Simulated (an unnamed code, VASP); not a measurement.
## One calculation of SiO2, two programs

```
Si O
1.0
    -2.32741    2.32741    4.12892
     2.32741   -2.32741    4.12892
     2.32741    2.32741   -4.12892
Si O
2 4
Direct
  0.00000 0.00000 0.00000
  0.75000 0.25000 0.50000
  0.97317 0.62500 0.84817
  0.37500 0.22317 0.34817
  0.77683 0.12500 0.15183
  0.87500 0.02683 0.65183
```

Alike in both runs: task single point; functional r2SCAN; k mesh 8 × 8 × 8; occupations gaussian, width 0.05 eV; no spin polarisation.

```csv
,VASP,unnamed code
version,VASP 6.6.1,unnamed code
potentials or method,"VASP PAW PBE potentials, release 64 (Si, O)","scalar-relativistic, plane waves, PAW"
plane-wave cutoff (eV),520,500
valence electrons in the cell,32,32
```

```csv
,VASP,unnamed code,unnamed code less VASP
gap on the k mesh at the Fermi level (eV),5.99,5.99,+0.001
least direct gap on the mesh (eV),5.99,5.99,+0.001
pressure (GPa),-2.3,-2.5,-0.17
"traceless stress, the component that is largest in VASP (GPa)",-9.77,-9.87,-0.097
rms of the force components (eV/Å),0.093,0.092,-0.0011
```

VASP's potentials were made for PBE, not for r2SCAN. Atom by atom the forces differ by 0.001 eV/Å (rms over components). With one functional, cell and mesh, what is left measures potentials, basis and numerics.

Time and hardware:

|  | VASP | unnamed code |
| --- | --- | --- |
| wall time | not given | 48 s |
| run on | 1 core | 1 thread |
| processor | AMD EPYC 9R45 (Zen 5) | Intel Xeon at 2.5 GHz (Skylake/Cascade Lake) |
| launch command | `mpirun -np 1 vasp_std > vasp.out` | `dft run input.yaml --threads 1 --pin off --max-ram 2560MiB --backend cpu --events-out ev --progress --plain --runs-dir out` |

Each time is that of a single run on a host shared with other jobs, which can slow it. A run may also have computed things that aren't shown. The unnamed code was a development build.
